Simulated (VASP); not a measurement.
A run of VASP 6.6.1:

The input INCAR:

```
PREC     = Accurate       # precision mode
ENCUT    = 600            # plane-wave cutoff, eV
EDIFF    = 1E-6           # SCF threshold, eV
ISMEAR   = 0              # smearing method
SIGMA    = 0.02           # smearing width, eV
LREAL    = False          # projectors in reciprocal space
LASPH    = True           # aspherical terms in the spheres
NELM     = 120            # most SCF steps
ALGO     = Normal         # electronic algorithm
ISIF     = 2              # what is computed and relaxed
LWAVE    = False          # write WAVECAR
LCHARG   = False          # write CHGCAR
NBANDS   = 11             # bands
GGA_COMPAT= False
```

KPOINTS

```
Automatic mesh
0
Gamma
  6 6 6
```

The input POSCAR:

```
MgSe
1.0
    0.0166345511      2.9484913065      2.9190605967
    2.9484913065      0.0166345511      2.9190605967
    2.9651258576      2.9651258576      0.0000000000
Mg Se
1 1
Direct
    0.0011600514      0.0011600514     -0.0011600514
    0.2488399486      0.2488399486      0.2511600514
```

Potentials or basis: VASP PAW LDA potentials, release 64 (Mg, Se).

Launch:

```console
$ cat potpaw_LDA.64/Mg/POTCAR potpaw_LDA.64/Se/POTCAR > POTCAR
$ mpirun -np 1 vasp_std > vasp.out
```

Hardware: 1 thread of Intel(R) Xeon(R) Platinum 8375C CPU @ 2.90GHz (Ice Lake), with other jobs on the host.

Q: How long does it take, and how much memory?

A: It took 21 s on 1 thread of Intel(R) Xeon(R) Platinum 8375C CPU @ 2.90GHz (Ice Lake), with other jobs on the host, peak memory 0.19 GiB. Counts: scf iterations 11, k points 46.
